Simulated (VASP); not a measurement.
# TePb (Fm-3m) in VASP: notebook

Runs on TePb. Level: PBEsol. Tasks: elastic constants.

Program: VASP 6.6.1. These are calculated values, not measurements. Logs are shortened: lines on timing, memory, paths and dates and some standing lists are left out, and cuts for length are marked.

### Step 1. The cell of the first run

It takes space group Fm-3m (No. 225, cubic). Conventional cell: a = 6.011 Å, b = 6.011 Å, c = 6.011 Å, α = 90.00°, β = 90.00°, γ = 90.00°. Within 4.0 Å of Te (site symmetry m-3m) lie 6 Pb at 3.01 Å. Within 4.0 Å of Pb (site symmetry m-3m) lie 6 Te at 3.01 Å.

### Step 2. Elastic constants, PBEsol

INCAR reads:

```
PREC = Accurate
ENCUT = 600
EDIFF = 1E-8
ISMEAR = 0
SIGMA = 0.01
LREAL = False
LASPH = True
NELM = 100
ALGO = Normal
ISIF = 3
LWAVE = False
LCHARG = True
GGA = PS
IBRION = 6
NFREE = 2
POTIM = 0.015
NSW = 1
```

KPOINTS reads:

```
Automatic mesh
0
Gamma
  8 8 8
```

POSCAR reads:

```
TePb
1.0
    0.0000000000      3.0054331323      3.0054331323
    3.0054331323      0.0000000000      3.0054331323
    3.0054331323      3.0054331323      0.0000000000
Te Pb
1 1
Direct
    0.5000000000      0.5000000000      0.5000000000
    0.0000000000      0.0000000000      0.0000000000
```

Potentials or basis: VASP PAW PBE potentials, release 64 (Te, Pb_d).

On the command line:

```bash
$ cat potpaw_PBE.64/Te/POTCAR potpaw_PBE.64/Pb_d/POTCAR > POTCAR
$ mpirun -np 1 vasp_std > vasp.out
```

OUTCAR:

```text
PREC = Accurate
   ENCUT = 600
   EDIFF = 1E-8
   ISMEAR = 0
   LREAL = False
   LASPH = True
   NELM = 100
   ISIF = 3
   GGA = PS
   IBRION = 6
   NFREE = 2
   POTIM = 0.015
   NSW = 1

 ion  position               nearest neighbor table
   1  0.500  0.500  0.500-   2 3.01   2 3.01   2 3.01   2 3.01   2 3.01   2 3.01
   2  0.000  0.000  0.000-   1 3.01   1 3.01   1 3.01   1 3.01   1 3.01   1 3.01

  LATTYP: Found a face centered cubic cell.
 ALAT       =     6.0108662646

  Lattice vectors:

 A1 = (   0.0000000000,   3.0054331323,   3.0054331323)
 A2 = (   3.0054331323,   0.0000000000,   3.0054331323)
 A3 = (   3.0054331323,   3.0054331323,   0.0000000000)

Analysis of symmetry for initial positions (statically):
=====================================================================
 Subroutine PRICEL returns:
 Original cell was already a primitive cell.

 Routine SETGRP: Setting up the symmetry group for a
 face centered cubic supercell.

 Subroutine GETGRP returns: Found 48 space group operations
 (whereof 48 operations were pure point group operations)
 out of a pool of 48 trial point group operations.

The static configuration has the point symmetry O_h .

Analysis of symmetry for dynamics (positions and initial velocities):
=====================================================================
 Subroutine PRICEL returns:
 Original cell was already a primitive cell.

 Routine SETGRP: Setting up the symmetry group for a
 face centered cubic supercell.

 Subroutine GETGRP returns: Found 48 space group operations
 (whereof 48 operations were pure point group operations)
 out of a pool of 48 trial point group operations.

The dynamic configuration has the point symmetry O_h .

 Subroutine INISYM returns: Found 48 space group operations
 (whereof 48 operations are pure point group operations),
 and found     1 'primitive' translations

----------------------------------------------------------------------------------------

                                     Primitive cell

  volume of cell :      54.2939

  direct lattice vectors                    reciprocal lattice vectors
     0.000000000  3.005433132  3.005433132    -0.166365372  0.166365372  0.166365372
     3.005433132  0.000000000  3.005433132     0.166365372 -0.166365372  0.166365372
     3.005433132  3.005433132  0.000000000     0.166365372  0.166365372 -0.166365372

  length of vectors
     4.250324297  4.250324297  4.250324297     0.288153276  0.288153276  0.288153276

  position of ions in fractional coordinates (direct lattice)
     0.500000000  0.500000000  0.500000000
     0.000000000  0.000000000  0.000000000

  ion indices of the primitive-cell ions
   primitive index   ion index
                 1           1
                 2           2

----------------------------------------------------------------------------------------

 KPOINTS: Automatic mesh

Automatic generation of k-mesh.
 Grid dimensions read from file:
 generate k-points for:    8    8    8

 Generating k-lattice:

  Cartesian coordinates                     Fractional coordinates (reciprocal lattice)
    -0.020795671  0.020795671  0.020795671     0.125000000  0.000000000  0.000000000
     0.020795671 -0.020795671  0.020795671     0.000000000  0.125000000  0.000000000
     0.020795671  0.020795671 -0.020795671     0.000000000  0.000000000  0.125000000

  Length of vectors
     0.036019160  0.036019160  0.036019160

  Shift w.r.t. Gamma in fractional coordinates (k-lattice)
     0.000000000  0.000000000  0.000000000

 Subroutine IBZKPT returns following result:
 ===========================================

 Found     29 irreducible k-points:

 Following reciprocal coordinates:
            Coordinates               Weight
  0.000000  0.000000  0.000000      1.000000
  0.125000  0.000000  0.000000      8.000000
  0.250000  0.000000  0.000000      8.000000
  0.375000  0.000000  0.000000      8.000000
  0.500000  0.000000  0.000000      4.000000
[... 58 lines left out ...]
     AMIX_MAG =   1.60;   BMIX_MAG =  1.00
  volume/ion in A,a.u.               =      27.15       183.20
  Fermi-wavevector in a.u.,A,eV,Ry     =   1.173549  2.217685 18.738167  1.377216
  Thomas-Fermi vector in A             =   2.309960
   LORBIT       =      0    0 simple, 1 ext, 2 COOP (PROOUT), +10 PAW based schemes
   GGA     = PS    functional components
   LHFCALC =     F    Hartree Fock is set to
   AEXX    =    0.0000 exact exchange contribution
   IVDW    =     0    specifies the selected vdW correction
   LEPSILON=     F    determine dielectric tensor
   LRPA    =     F    only Hartree local field effects (RPA)
 finite differences with symmetry
 non-spin polarized calculation
 Gauss-broadening in eV      SIGMA  =   0.01
  energy-cutoff  :      600.00
  volume of cell :       54.29
 maximum number of plane-waves:      1837
 NGX is ok and might be reduce to    36
   NGX = 17   NGY = 17   NGZ = 17

--------------------------------------- Ionic step        1  -------------------------------------------

 number of electron      19.9999999 magnetization

 Free energy of the ion-electron system (eV)
  ---------------------------------------------------
  ext. energy  EPLUGINS =         0.00000000
  ---------------------------------------------------
  free energy    TOTEN  =        -7.77031214 eV

  energy without entropy =       -7.77031211  energy(sigma->0) =       -7.77031213

------------------------ aborting loop because EDIFF is reached ----------------------------------------

  FORCE on cell =-STRESS in cart. coord.  units (eV):
  Direction    XX          YY          ZZ          XY          YZ          ZX
  --------------------------------------------------------------------------------------
  -------------------------------------------------------------------------------------
  Total        5.0998315      5.0998315      5.0998315      0.0000000      0.0000000      0.0000000
  in kB      150.4926199    150.4926199    150.4926199      0.0000000      0.0000000      0.0000000
  external PRESSURE =     150.4926199 kB  Pullay stress =       0.0000000 kB
[... 89 lines left out ...]
  FREE ENERGIE OF THE ION-ELECTRON SYSTEM (eV)
  ---------------------------------------------------
  free  energy   TOTEN  =        -7.6823737515 eV

  energy  without entropy=       -7.6823463309  energy(sigma->0) =       -7.68236004

[... ionic steps 4 to 14 ...]

--------------------------------------- Ionic step       15  -------------------------------------------

 number of electron      19.9999999 magnetization

------------------------ aborting loop because EDIFF is reached ----------------------------------------
[... 67 lines left out ...]
--------------------------------------- Ionic step       17  -------------------------------------------

 number of electron      20.0000000 magnetization

 Free energy of the ion-electron system (eV)
  ---------------------------------------------------
  ext. energy  EPLUGINS =         0.00000000
  ---------------------------------------------------
  free energy    TOTEN  =        -7.77005652 eV

  energy without entropy =       -7.77005652  energy(sigma->0) =       -7.77005652

 E-fermi :   8.7567     XC(G=0): -10.4750

 val. band max:        8.7206656110   @ k =   0.5000   0.0000   0.0000
 cond. band min:       8.7926761565   @ k =   0.5000   0.0000   0.0000
 fundamental gap:      0.0720105455
 Fermi energy:         8.7566558260

 k-point     1 :       0.0000    0.0000    0.0000
  band No.  band energies     occupation
      1      -8.5793      2.00000
      2      -8.5791      2.00000
      3      -8.5462      2.00000
      4      -8.5462      2.00000
      5      -8.5462      2.00000
      6      -5.5185      2.00000
      7       3.6430      2.00000
      8       6.3481      2.00000
      9       6.3487      2.00000
     10       6.3487      2.00000
     11      12.8248      0.00000
     12      12.8248      0.00000
     13      12.8280      0.00000
     14      13.8084      0.00000
[... 377 lines left out ...]
      1      -8.6710      2.00000
      2      -8.6049      2.00000
      3      -8.5360      2.00000
      4      -8.5194      2.00000
      5      -8.4978      2.00000
      6      -3.0501      2.00000
      7      -1.0418      2.00000
      8       4.4853      2.00000
      9       4.8033      2.00000
     10       7.8079      2.00000
     11       9.4289      0.00000
     12      12.2773      0.00000
     13      13.0433      0.00000
     14      15.0578      0.00000

 [... further k-points ...]

------------------------ aborting loop because EDIFF is reached ----------------------------------------

  FORCE on cell =-STRESS in cart. coord.  units (eV):
  Direction    XX          YY          ZZ          XY          YZ          ZX
  --------------------------------------------------------------------------------------
  -------------------------------------------------------------------------------------
  Total        5.1000223      5.0934418      5.0934418      0.0000000      0.0000000     -0.0000000
  in kB      150.4982494    150.3040639    150.3040639      0.0000000      0.0000000     -0.0000000
  external PRESSURE =     150.3687924 kB  Pullay stress =       0.0000000 kB
[... 17 lines left out ...]
  FREE ENERGIE OF THE ION-ELECTRON SYSTEM (eV)
  ---------------------------------------------------
  free  energy   TOTEN  =        -7.7700565186 eV

  energy  without entropy=       -7.7700565184  energy(sigma->0) =       -7.77005652

 INTERNAL STRAIN TENSORS FROM STRAINED CELLS
 ============================================

 INTERNAL STRAIN TENSOR FOR ION    1 for displacements in x,y,z  (eV/Angst):
          X           Y           Z          XY          YZ          ZX
  --------------------------------------------------------------------------------
  x    -0.00000     0.00000    -0.00000     0.00000     0.00000     0.00000
  y     0.00000     0.00000    -0.00000     0.00000     0.00000     0.00000
  z     0.00000    -0.00000    -0.00000     0.00000     0.00000    -0.00000

 INTERNAL STRAIN TENSORS FROM DISPLACED ATOMS
 ============================================

 INTERNAL STRAIN TENSOR FOR ION    1 for displacements in x,y,z  (eV/Angst):
          X           Y           Z          XY          YZ          ZX
  --------------------------------------------------------------------------------
  x     0.00000     0.00000     0.00000     0.00000     0.00000     0.00000
  y     0.00000     0.00000     0.00000     0.00000     0.00000     0.00000
  z     0.00000     0.00000     0.00000     0.00000     0.00000     0.00000

 INTERNAL STRAIN TENSOR FOR ION    2 for displacements in x,y,z  (eV/Angst):
          X           Y           Z          XY          YZ          ZX
  --------------------------------------------------------------------------------
  x     0.00000     0.00000     0.00000     0.00000     0.00000     0.00000
  y     0.00000     0.00000     0.00000     0.00000     0.00000     0.00000
  z     0.00000     0.00000     0.00000     0.00000     0.00000     0.00000

 Eigenvectors and eigenvalues of the dynamical matrix
 ----------------------------------------------------

   1 f  =    2.729920 THz    17.152596 2PiTHz   91.060346 cm-1    11.290039 meV
             X         Y         Z           dx          dy          dz
      3.005433  3.005433  3.005433     0.776665    0.123805   -0.003880
      0.000000  0.000000  0.000000    -0.609908   -0.097223    0.003047
[... 21 lines left out ...]
   6 f/i=    0.000916 THz     0.005753 2PiTHz    0.030544 cm-1     0.003787 meV
             X         Y         Z           dx          dy          dz
      3.005433  3.005433  3.005433    -0.054933    0.354605   -0.502680
      0.000000  0.000000  0.000000    -0.069952    0.451559   -0.640119

--------------------------------------------------------------------------------------------------------

 ELASTIC MODULI CONTR FROM IONIC RELAXATION (kBar)
 Direction    XX          YY          ZZ          XY          YZ          ZX
 --------------------------------------------------------------------------------
 XX           0.0000      0.0000      0.0000      0.0000      0.0000      0.0000
 YY           0.0000      0.0000      0.0000      0.0000      0.0000      0.0000
 ZZ           0.0000      0.0000      0.0000      0.0000      0.0000      0.0000
 XY           0.0000      0.0000      0.0000      0.0000      0.0000      0.0000
 YZ           0.0000      0.0000      0.0000      0.0000      0.0000      0.0000
 ZX           0.0000      0.0000      0.0000      0.0000      0.0000      0.0000
 --------------------------------------------------------------------------------

 TOTAL ELASTIC MODULI (kBar)
 Direction    XX          YY          ZZ          XY          YZ          ZX
 --------------------------------------------------------------------------------
 XX        2694.8822    -52.9863    -52.9863      0.0000      0.0000      0.0000
 YY         -52.9863   2694.8822    -52.9863     -0.0000      0.0000      0.0000
 ZZ         -52.9863    -52.9863   2694.8822      0.0000     -0.0000     -0.0000
 XY           0.0000     -0.0000      0.0000      7.4501      0.0000     -0.0000
 YZ           0.0000      0.0000     -0.0000      0.0000      7.4501      0.0000
 ZX           0.0000      0.0000     -0.0000     -0.0000      0.0000      7.4501
 --------------------------------------------------------------------------------
```

It took 9.7 min on 1 thread of Intel Xeon 6975P-C (Granite Rapids), shared host; peak memory 0.38 GiB.

What came out:

- Elastic constants C11, C12, C44: 285, 10, 1 GPa
- Voigt bulk modulus: 101 GPa
- Highest phonon frequency at Γ, LO-TO splitting left out: 91 cm⁻¹

Phonon frequencies in cm⁻¹ (negative: imaginary):
```tsv
q point	frequencies
(0.000, 0.000, 0.000)	0 0 0 91 91 91
```

Elastic tensor in Voigt notation (GPa, in the Cartesian axes of the cell as first typed):
```
285  10  10   0   0   0
 10 285  10   0   0   0
 10  10 285   0   0   0
  0   0   0   1   0   0
  0   0   0   0   1   0
  0   0   0   0   0   1
```

Clamped-ion elastic tensor (GPa):
```
285  10  10   0   0   0
 10 285  10   0   0   0
 10  10 285   0   0   0
  0   0   0   1   0   0
  0   0   0   0   1   0
  0   0   0   0   0   1
```

On the elastic constants: the cell is under a pressure of 15.0 GPa, the mean of the first three numbers on the first "in kB" line of OUTCAR. With IBRION = 6, VASP's tables follow a convention in which the nine constants of the upper-left block (C11, C12, …, C33) lack the cell's pressure, while stability, moduli and sound speeds follow from the slopes of stress against strain, which include it. So 15.0 GPa was added to those nine, and the others, such as C44, are unchanged. That makes C11 285 GPa in place of 269, and the Voigt bulk modulus 101 GPa in place of 86. The table in the OUTCAR excerpt is as VASP printed it.

Caveat: the cell is under stress, which shifts elastic constants; the PAW data sets were made with another functional, which shifts forces and pressure a little; spin-orbit coupling is left out, which moves the levels of the heavy elements.

### Step 3. Elastic constants, PBEsol

This run uses another cell than the first one, of 28.60 Å³/atom.

INCAR reads:

```
ALGO = Normal ; EDIFF = 1E-8
ENCUT = 600 ; GGA = PS
IBRION = 6 ; ISIF = 3
ISMEAR = 0 ; LASPH = True
LCHARG = False ; LREAL = False
LWAVE = False ; NELM = 60
NFREE = 2 ; NSW = 1
POTIM = 0.015 ; PREC = Accurate
SIGMA = 0.01
```

KPOINTS reads:

```
k-points
0
Gamma
  8 8 8
```

POSCAR reads:

```
TePb
1.0
    0.0000000000      3.0582736681      3.0582736681
    3.0582736681      0.0000000000      3.0582736681
    3.0582736681      3.0582736681      0.0000000000
Te Pb
1 1
Direct
    0.5000000000      0.5000000000      0.5000000000
    0.0000000000      0.0000000000      0.0000000000
```

Potentials or basis: VASP PAW PBE potentials, release 64 (Te, Pb_d).

On the command line:

```bash
$ cat potpaw_PBE.64/Te/POTCAR potpaw_PBE.64/Pb_d/POTCAR > POTCAR
$ mpirun -np 1 vasp_std > vasp.out
```

Run time: 9.2 min. Hardware: 1 thread of Intel Xeon 6975P-C (Granite Rapids), shared host; peak memory 0.39 GiB.

It converged, with:

```
Elastic constants C11, C12, C44                         : 242, 10, 14 GPa
Voigt bulk modulus                                      : 87 GPa
Highest phonon frequency at Γ, LO-TO splitting left out : 89 cm⁻¹
```

Phonon frequencies in cm⁻¹ (negative: imaginary):
| q point | frequencies |
| --- | --- |
| (0.000, 0.000, 0.000) | 0 0 0 89 89 89 |

Elastic tensor in Voigt notation (GPa, in the Cartesian axes of the cell as first typed):
```
242  10  10   0   0   0
 10 242  10   0   0   0
 10  10 242   0   0   0
  0   0   0  14   0   0
  0   0   0   0  14   0
  0   0   0   0   0  14
```

Clamped-ion elastic tensor (GPa):
```
242  10  10   0   0   0
 10 242  10   0   0   0
 10  10 242   0   0   0
  0   0   0  14   0   0
  0   0   0   0  14   0
  0   0   0   0   0  14
```

On the elastic constants: here the cell is under a pressure of 10.0 GPa, so 10.0 GPa was added to the nine constants of the upper-left block (C11, C12, …, C33). That makes C11 242 GPa in place of 232, and the Voigt bulk modulus 87 GPa in place of 77.

Caveat: the cell is under stress, which shifts elastic constants; the PAW data sets were made with another functional, which shifts forces and pressure a little; spin-orbit coupling is left out, which moves the levels of the heavy elements.
